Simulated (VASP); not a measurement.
# CdSe (Fm-3m) in VASP: settings compared

Aim: see how the results for CdSe move with the level of theory and the settings. Levels: PBEsol, PBE, r2SCAN. Tasks: single point.

Program: VASP 6.6.1. These are calculated values, not measurements. Logs are shortened: lines on timing, memory, paths and dates and some standing lists are left out, and cuts for length are marked.

## Step 1: The cell of the first run

It takes space group Fm-3m (No. 225, cubic). The conventional cell has a = 5.686 Å, b = 5.686 Å, c = 5.686 Å, α = 90.00°, β = 90.00°, γ = 90.00°. Cd (site symmetry m-3m) has 6 Se at 2.84 Å within 3.7 Å. Within 3.7 Å of Se (site symmetry m-3m) lie 6 Cd at 2.84 Å.

## Step 2: Single point, PBEsol

Input file INCAR:

```
SYSTEM = CdSe
ALGO = Normal
EDIFF = 1E-6
ENCUT = 500
GGA = PS
GGA_COMPAT = .FALSE.
ISIF = 2
ISMEAR = -1
LASPH = .TRUE.
LCHARG = .TRUE.
LELF = .TRUE.
LREAL = .FALSE.
LVHAR = .TRUE.
LWAVE = .FALSE.
NBANDS = 16
NELM = 120
PREC = Accurate
SIGMA = 0.02
```

Input file KPOINTS:

```
k-points
0
G
  4 4 4
  0 0 0
```

Input file POSCAR:

```
CdSe
1.0
    0.0000000000      2.8429458725      2.8429458725
    2.8429458725      0.0000000000      2.8429458725
    2.8429458725      2.8429458725      0.0000000000
Cd Se
1 1
Direct
    0.0000000000      0.0000000000      0.0000000000
    0.5000000000      0.5000000000      0.5000000000
```

Potentials or basis: VASP PAW PBE potentials, release 64 (Cd, Se).

Command:

```
$ cat potpaw_PBE.64/Cd/POTCAR potpaw_PBE.64/Se/POTCAR > POTCAR
$ mpirun -np 1 vasp_std > vasp.out
```

OUTCAR:

```text
SYSTEM = CdSe
   EDIFF = 1E-6
   ENCUT = 500
   GGA = PS
   ISIF = 2
   ISMEAR = -1
   LASPH = .TRUE.
   LREAL = .FALSE.
   NELM = 120
   PREC = Accurate

 ion  position               nearest neighbor table
   1  0.000  0.000  0.000-   2 2.84   2 2.84   2 2.84   2 2.84   2 2.84   2 2.84
   2  0.500  0.500  0.500-   1 2.84   1 2.84   1 2.84   1 2.84   1 2.84   1 2.84

  LATTYP: Found a face centered cubic cell.
 ALAT       =     5.6858917450

  Lattice vectors:

 A1 = (   0.0000000000,   2.8429458725,   2.8429458725)
 A2 = (   2.8429458725,   0.0000000000,   2.8429458725)
 A3 = (   2.8429458725,   2.8429458725,   0.0000000000)

Analysis of symmetry for initial positions (statically):
=====================================================================
 Subroutine PRICEL returns:
 Original cell was already a primitive cell.

 Routine SETGRP: Setting up the symmetry group for a
 face centered cubic supercell.

 Subroutine GETGRP returns: Found 48 space group operations
 (whereof 48 operations were pure point group operations)
 out of a pool of 48 trial point group operations.

The static configuration has the point symmetry O_h .

Analysis of symmetry for dynamics (positions and initial velocities):
=====================================================================
 Subroutine PRICEL returns:
 Original cell was already a primitive cell.

 Routine SETGRP: Setting up the symmetry group for a
 face centered cubic supercell.

 Subroutine GETGRP returns: Found 48 space group operations
 (whereof 48 operations were pure point group operations)
 out of a pool of 48 trial point group operations.

The dynamic configuration has the point symmetry O_h .

 Subroutine INISYM returns: Found 48 space group operations
 (whereof 48 operations are pure point group operations),
 and found     1 'primitive' translations

----------------------------------------------------------------------------------------

                                     Primitive cell

  volume of cell :      45.9553

  direct lattice vectors                    reciprocal lattice vectors
     0.000000000  2.842945873  2.842945873    -0.175873908  0.175873908  0.175873908
     2.842945873  0.000000000  2.842945873     0.175873908 -0.175873908  0.175873908
     2.842945873  2.842945873  0.000000000     0.175873908  0.175873908 -0.175873908

  length of vectors
     4.020532610  4.020532610  4.020532610     0.304622544  0.304622544  0.304622544

  position of ions in fractional coordinates (direct lattice)
     0.000000000  0.000000000  0.000000000
     0.500000000  0.500000000  0.500000000

  ion indices of the primitive-cell ions
   primitive index   ion index
                 1           1
                 2           2

----------------------------------------------------------------------------------------

 KPOINTS: k-points

Automatic generation of k-mesh.
 Grid dimensions read from file:
 generate k-points for:    4    4    4

 Generating k-lattice:

  Cartesian coordinates                     Fractional coordinates (reciprocal lattice)
    -0.043968477  0.043968477  0.043968477     0.250000000  0.000000000  0.000000000
     0.043968477 -0.043968477  0.043968477     0.000000000  0.250000000  0.000000000
     0.043968477  0.043968477 -0.043968477     0.000000000  0.000000000  0.250000000

  Length of vectors
     0.076155636  0.076155636  0.076155636

  Shift w.r.t. Gamma in fractional coordinates (k-lattice)
     0.000000000  0.000000000  0.000000000

 Subroutine IBZKPT returns following result:
 ===========================================

 Found      8 irreducible k-points:

 Following reciprocal coordinates:
            Coordinates               Weight
  0.000000  0.000000  0.000000      1.000000
  0.250000  0.000000  0.000000      8.000000
  0.500000  0.000000  0.000000      4.000000
  0.250000  0.250000  0.000000      6.000000
  0.500000  0.250000  0.000000     24.000000
 -0.250000  0.250000  0.000000     12.000000
  0.500000  0.500000  0.000000      3.000000
 -0.250000  0.500000  0.250000      6.000000
   k-points           NKPTS =      8   k-points in BZ     NKDIM =      8   number of bands    NBANDS=     16
   number of dos      NEDOS =    301   number of ions     NIONS =      2
   total plane-waves  NPLWV =  27000
   dimension x,y,z NGX =    30 NGY =   30 NGZ =   30
   dimension x,y,z NGXF=    60 NGYF=   60 NGZF=   60
   ions per type =               1   1
   NGX,Y,Z   is equivalent  to a cutoff of  12.40, 12.40, 12.40 a.u.
   NGXF,Y,Z  is equivalent  to a cutoff of  24.81, 24.81, 24.81 a.u.
 SYSTEM =  CdSe
   PREC   = accura    normal or accurate (medium, high low for compatibility)
   ISTART =      0    job   : 0-new  1-cont  2-samecut
   ICHARG =      2    charge: 1-file 2-atom 10-const
   ISPIN  =      1    spin polarized calculation?
   LNONCOLLINEAR =      F non collinear calculations
   LSORBIT =      F    spin-orbit coupling
   LASPH  =      T    aspherical Exc in radial PAW
   ENCUT  =  500.0 eV  36.75 Ry    6.06 a.u.   7.33  7.33  7.33*2*pi/ulx,y,z
   NELM   =    120;   NELMIN=  2; NELMDL= -5     # of ELM steps
   EDIFF  = 0.1E-05   stopping-criterion for ELM
   LREAL  =      F    real-space projection
[... 7 lines left out ...]
   TEBEG  =    0.0;   TEEND  =   0.0 temperature during run
   PSTRESS=    0.0 pullay stress
   NELECT =      18.0000    total number of electrons
   NUPDOWN=      -1.0000    fix difference up-down
   EMIN   =  10.00;   EMAX   =-10.00  energy-range for DOS
   EFERMI =   0.00;   METHOD = LEGACY
   ISMEAR =    -1;   SIGMA  =   0.02  broadening in eV -4-tet -1-fermi 0-gaus
   EFERMI_NEDOS =   21; number of points for ismear=-14 and -15
   IALGO  =     38    algorithm
   IMIX   =      4    mixing-type and parameters
     AMIX     =   0.40;   BMIX     =  1.00
     AMIX_MAG =   1.60;   BMIX_MAG =  1.00
  volume/ion in A,a.u.               =      22.98       155.06
  Fermi-wavevector in a.u.,A,eV,Ry     =   1.197808  2.263528 19.520865  1.434743
  Thomas-Fermi vector in A             =   2.333713
   LORBIT       =      0    0 simple, 1 ext, 2 COOP (PROOUT), +10 PAW based schemes
   GGA     = PS    functional components
   LHFCALC =     F    Hartree Fock is set to
   AEXX    =    0.0000 exact exchange contribution
   IVDW    =     0    specifies the selected vdW correction
   LEPSILON=     F    determine dielectric tensor
   LRPA    =     F    only Hartree local field effects (RPA)
 non-spin polarized calculation
  energy-cutoff  :      500.00
  volume of cell :       45.96
 maximum number of plane-waves:      1211
 NGX is ok and might be reduce to    30
   NGX = 15   NGY = 15   NGZ = 15

 number of electron      17.9999999 magnetization

 Free energy of the ion-electron system (eV)
  ---------------------------------------------------
  ext. energy  EPLUGINS =         0.00000000
  ---------------------------------------------------
  free energy    TOTEN  =        -5.90326155 eV

  energy without entropy =       -5.89992905  energy(sigma->0) =       -5.90159530

 E-fermi :   2.3971     XC(G=0): -10.3365

 val. band max:        2.3868686944   @ k =   0.5000   0.0000   0.0000
 cond. band min:       2.5253713889   @ k =   0.0000   0.0000   0.0000
 fundamental gap:      0.1385026945
 Fermi energy:         2.3970999316

 k-point     1 :       0.0000    0.0000    0.0000
  band No.  band energies     occupation
      1     -10.6915      2.00000
      2      -5.5014      2.00000
      3      -5.5014      2.00000
      4      -5.4833      2.00000
      5      -5.4833      2.00000
      6      -5.4833      2.00000
[... 8 lines left out ...]
     15      12.2659      0.00000
     16      12.2659      0.00000

 k-point     2 :       0.2500    0.0000    0.0000
  band No.  band energies     occupation
      1     -10.2547      2.00000
      2      -5.6265      2.00000
      3      -5.6265      2.00000
      4      -5.5359      2.00000
      5      -5.4081      2.00000
      6      -5.4081      2.00000
[... 8 lines left out ...]
     15      12.6347      0.00000
     16      12.6347      0.00000

 k-point     3 :       0.5000    0.0000    0.0000
  band No.  band energies     occupation
      1      -9.6999      2.00000
      2      -5.7476      2.00000
      3      -5.7476      2.00000
      4      -5.6715      2.00000
      5      -5.3289      2.00000
      6      -5.3289      2.00000
[... 8 lines left out ...]
     15      15.3466      0.00000
     16      15.3466      0.00000

 k-point     4 :       0.2500    0.2500    0.0000
  band No.  band energies     occupation
      1     -10.1918      2.00000
      2      -5.6084      2.00000
      3      -5.5436      2.00000
      4      -5.4589      2.00000
      5      -5.3962      2.00000
      6      -5.3962      2.00000
[... 8 lines left out ...]
     15      15.0520      0.00000
     16      15.8309      0.00000

 k-point     5 :       0.5000    0.2500    0.0000
  band No.  band energies     occupation
      1      -9.7791      2.00000
      2      -5.5873      2.00000
      3      -5.5668      2.00000
      4      -5.4557      2.00000
      5      -5.3078      2.00000
      6      -5.2360      2.00000
[... 8 lines left out ...]
     15      15.8836      0.00000
     16      16.3571      0.00000

 k-point     6 :      -0.2500    0.2500    0.0000
  band No.  band energies     occupation
      1      -9.8411      2.00000
      2      -5.7018      2.00000
      3      -5.6358      2.00000
      4      -5.4991      2.00000
      5      -5.3701      2.00000
      6      -5.2786      2.00000
[... 8 lines left out ...]
     15      15.0904      0.00000
     16      15.3509      0.00000

 k-point     7 :       0.5000    0.5000    0.0000
  band No.  band energies     occupation
      1      -9.8448      2.00000
      2      -5.6040      2.00000
      3      -5.4160      2.00000
      4      -5.2725      2.00000
      5      -5.2725      2.00000
      6      -4.7488      2.00000
[... 8 lines left out ...]
     15      16.9315      0.00000
     16      17.4119      0.00000

 k-point     8 :      -0.2500    0.5000    0.2500
  band No.  band energies     occupation
      1      -9.7229      2.00000
      2      -5.6160      2.00000
      3      -5.4780      2.00000
      4      -5.4780      2.00000
      5      -5.2725      2.00000
      6      -4.8999      2.00000
[... 8 lines left out ...]
     15      14.5061      0.00000
     16      17.4172      0.00000

------------------------ aborting loop because EDIFF is reached ----------------------------------------

  FORCE on cell =-STRESS in cart. coord.  units (eV):
  Direction    XX          YY          ZZ          XY          YZ          ZX
  --------------------------------------------------------------------------------------
  -------------------------------------------------------------------------------------
  Total       -0.3602279     -0.3602279     -0.3602279      0.0000000     -0.0000000      0.0000000
  in kB      -12.5589149    -12.5589149    -12.5589149      0.0000000     -0.0000000      0.0000000
  external PRESSURE =     -12.5589149 kB  Pullay stress =       0.0000000 kB

 VOLUME and BASIS-vectors are now :
 -----------------------------------------------------------------------------
  energy-cutoff  :      500.00
  volume of cell :       45.96
      direct lattice vectors                 reciprocal lattice vectors
     0.000000000  2.842945873  2.842945873    -0.175873908  0.175873908  0.175873908
     2.842945873  0.000000000  2.842945873     0.175873908 -0.175873908  0.175873908
     2.842945873  2.842945873  0.000000000     0.175873908  0.175873908 -0.175873908

 POSITION                                       TOTAL-FORCE (eV/Angst)
 -----------------------------------------------------------------------------------
      0.00000      0.00000      0.00000         0.000000     -0.000000     -0.000000
      2.84295      2.84295      2.84295         0.000000      0.000000      0.000000
 -----------------------------------------------------------------------------------
    total drift:                               -0.000000      0.000000      0.000000

  FREE ENERGIE OF THE ION-ELECTRON SYSTEM (eV)
  ---------------------------------------------------
  free  energy   TOTEN  =        -5.9032615482 eV

  energy  without entropy=       -5.8999290460  energy(sigma->0) =       -5.90159530
```

Wall time 4.4 s (1 thread of Intel Xeon 6975P-C (Granite Rapids), shared host); peak memory 0.16 GiB.

Results:

- Free energy: -5.9033 eV
- Pressure: -1.3 GPa
- Band gap on the k mesh: zero (bands 9 and 10 overlap by 0.50 eV)

Levels at points of the mesh, in eV from the Fermi level:
| k point | band 6 | band 7 | band 8 | band 9 | band 10 | band 11 | band 12 | band 13 |
| --- | --- | --- | --- | --- | --- | --- | --- | --- |
| (0.00, 0.00, 0.00) | -7.88 | -0.64 | -0.64 | -0.64 | 0.13 | 8.63 | 8.63 | 8.63 |
| (0.50, 0.00, 0.00) | -7.73 | -5.11 | -0.01 | -0.01 | 2.91 | 5.21 | 5.21 | 6.14 |
| (0.50, 0.50, 0.00) | -7.15 | -4.31 | -2.16 | -2.16 | -0.51 | 5.35 | 9.87 | 10.47 |

Caveat: the k points lie up to 0.48 Å⁻¹ apart, too coarse for converged energies and pressures of a metal; semilocal functionals underestimate gaps, so a narrow gap can read as zero; the PAW data sets were made with another functional, which shifts forces and pressure a little.

## Step 3: Single point, PBE

Input file INCAR:

```
PREC = Accurate
ENCUT = 500
EDIFF = 1E-6
ISMEAR = -1
SIGMA = 0.02
LREAL = F
LASPH = T
NELM = 120
ALGO = Normal
ISIF = 2
LWAVE = F
LCHARG = F
GGA = PE
NBANDS = 16
GGA_COMPAT = F
```

Input file KPOINTS:

```
regular mesh
0
Gamma
  6 6 6
```

POSCAR is that of step 2.

Potentials or basis: VASP PAW PBE potentials, release 64 (Cd, Se).

Command:

```
$ cat potpaw_PBE.64/Cd/POTCAR potpaw_PBE.64/Se/POTCAR > POTCAR
$ mpirun -np 1 vasp_std > vasp.out
```

It took 5.9 s on 1 thread of Intel Xeon 6975P-C (Granite Rapids), shared host; peak memory 0.17 GiB.

The run converged. Its results:

| Property | Result |
| --- | --- |
| Free energy | -5.1901 eV |
| Pressure | 2.1 GPa |
| Band gap on the k mesh | zero (bands 9 and 10 overlap by 0.41 eV) |

Levels at points of the mesh, in eV from the Fermi level:
| k point | band 6 | band 7 | band 8 | band 9 | band 10 | band 11 | band 12 | band 13 |
| --- | --- | --- | --- | --- | --- | --- | --- | --- |
| (0.00, 0.00, 0.00) | -7.95 | -0.65 | -0.65 | -0.65 | 0.22 | 8.68 | 8.68 | 8.68 |
| (0.50, 0.00, 0.00) | -7.80 | -5.08 | -0.03 | -0.03 | 3.02 | 5.27 | 5.27 | 6.17 |
| (0.50, 0.50, 0.00) | -7.22 | -4.27 | -2.15 | -2.15 | -0.44 | 5.44 | 9.95 | 10.54 |

Caveat: semilocal functionals underestimate gaps, so a narrow gap can read as zero.

## Step 4: Single point, r2SCAN

POSCAR is that of step 3.

Input file INCAR.step1:

```
SYSTEM = CdSe
ALGO     = Normal         ! electronic algorithm
EDIFF    = 1E-5           ! SCF threshold, eV
ENCUT    = 550            ! plane-wave cutoff, eV
GGA      = PE             ! functional
GGA_COMPAT= .False.      
ISMEAR   = -1             ! smearing method
LASPH    = .True.         ! aspherical terms in the spheres
LCHARG   = .False.        ! write CHGCAR
LREAL    = .False.        ! projectors in reciprocal space
LWAVE    = .True.         ! write WAVECAR
NBANDS   = 16             ! bands
NELM     = 120            ! most SCF steps
PREC     = Accurate       ! precision mode
SIGMA    = 0.02           ! smearing width, eV
```

Input file INCAR.step2:

```
SYSTEM = CdSe
ALGO     = Normal         ! electronic algorithm
EDIFF    = 1E-6           ! SCF threshold, eV
ENCUT    = 550            ! plane-wave cutoff, eV
GGA_COMPAT= .False.      
ISIF     = 2              ! what is computed and relaxed
ISMEAR   = -1             ! smearing method
ISTART   = 1            
LASPH    = .True.         ! aspherical terms in the spheres
LCHARG   = .False.        ! write CHGCAR
LMIXTAU  = .True.       
LREAL    = .False.        ! projectors in reciprocal space
LWAVE    = .False.        ! write WAVECAR
METAGGA  = R2SCAN         ! meta-GGA
NBANDS   = 16             ! bands
NELM     = 120            ! most SCF steps
PREC     = Accurate       ! precision mode
SIGMA    = 0.02           ! smearing width, eV
```

Input file KPOINTS:

```
k-points
0
Gamma
  6 6 6
  0 0 0
```

Command:

```
$ cat potpaw_PBE.64/Cd/POTCAR potpaw_PBE.64/Se/POTCAR > POTCAR
$ cp INCAR.step1 INCAR
$ mpirun -np 1 vasp_std > vasp.out
$ cp INCAR.step2 INCAR
$ mpirun -np 1 vasp_std > vasp.out
```

It took 25 s on 1 thread of Intel Xeon 6975P-C (Granite Rapids), shared host; peak memory 0.19 GiB.

It converged, with:

| Quantity | Value |
| --- | --- |
| Free energy | -35.6947 eV |
| Pressure | 0.4 GPa |

Levels at points of the mesh, in eV from the Fermi level:
```
           k point  band 5  band 6  band 7  band 8  band 9  band 10  band 11  band 12  band 13  band 14
(0.00, 0.00, 0.00)   -8.22   -8.22   -0.66   -0.66   -0.66     0.83     9.19     9.19     9.19    10.76
(0.50, 0.00, 0.00)   -8.07   -8.07   -5.11   -0.05   -0.05     3.58     5.81     5.81     6.78    12.12
(0.50, 0.50, 0.00)   -8.02   -7.45   -4.32   -2.19   -2.19     0.00     5.85    10.77    11.41    11.41
```

Caveat: the PAW data sets were made with another functional, which shifts forces and pressure a little.

## Step 5: Overview

| level | k mesh | cutoff (eV) | gap on the mesh (eV) | pressure (GPa) |
| --- | --- | --- | --- | --- |
| PBEsol | 4 × 4 × 4 | 500 | none | -1.3 |
| PBE | 6 × 6 × 6 | 500 | none | 2.1 |
| r2SCAN | 6 × 6 × 6 | 550 | - | 0.4 |

Alike in all rows: task single point; potentials or basis VASP PAW PBE potentials, release 64 (Cd, Se); no spin polarisation; cell as given; smearing fermi-dirac 0.02 eV.

Caveats: some runs use coarse meshes; semilocal functionals underestimate gaps, so a narrow gap can read as zero (at least some runs); the PAW data sets were made with another functional, which shifts forces and pressure a little (at least some runs).

Total energies depend on the potentials used, so only differences within one code and one set of settings carry meaning.
